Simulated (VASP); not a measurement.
The system is NiO.

```
Ni O
1.0
     0.00000    2.10849    2.10849
     2.10849    0.00000    2.10849
     2.10849    2.10849    0.00000
Ni O
1 1
Direct
  0.00000 0.00000 0.00000
  0.50000 0.50000 0.50000
```

Base run:

```yaml
Program: VASP 6.6.1
Functional: PBE
Potentials_or_basis: VASP PAW PBE potentials, release 64 (Ni, O)
Cutoff: 520 eV
k_mesh: 14 × 14 × 14
Occupations: gaussian, width 0.05 eV
Spin: non-collinear spin, typed start, spin-orbit coupling
Starting_moments: "[[0.0, 0.0, 2.0], [0.0, 0.0, 0.0]] μB"
```

Its results: pressure -0.5 GPa; net moment 1.76 μB per cell.

Task: The run is repeated on the same cell with these changes: dispersion from none to D3(BJ). What comes out?

Result: Pressure -4.4 GPa; net moment 1.76 μB per cell.

Dispersion adds attraction, which lowers the pressure at fixed volume and, as a term added to the energy, leaves the levels alone.

Caveats: a cell with one magnetic atom can't hold antiferromagnetic order, which such compounds often take; three body term missing (at least some runs); the cell stands under tension (at least some runs).

Wall times with 2 atoms in the input: PBE single point with spin-orbit coupling, 4.1 min; PBE+D3(BJ) single point with spin-orbit coupling, 4.6 min. They ran on one MPI rank of Intel Xeon 6975P-C (Granite Rapids). The times give a sense of scale, and aren't a controlled comparison. The hosts were shared with other jobs.
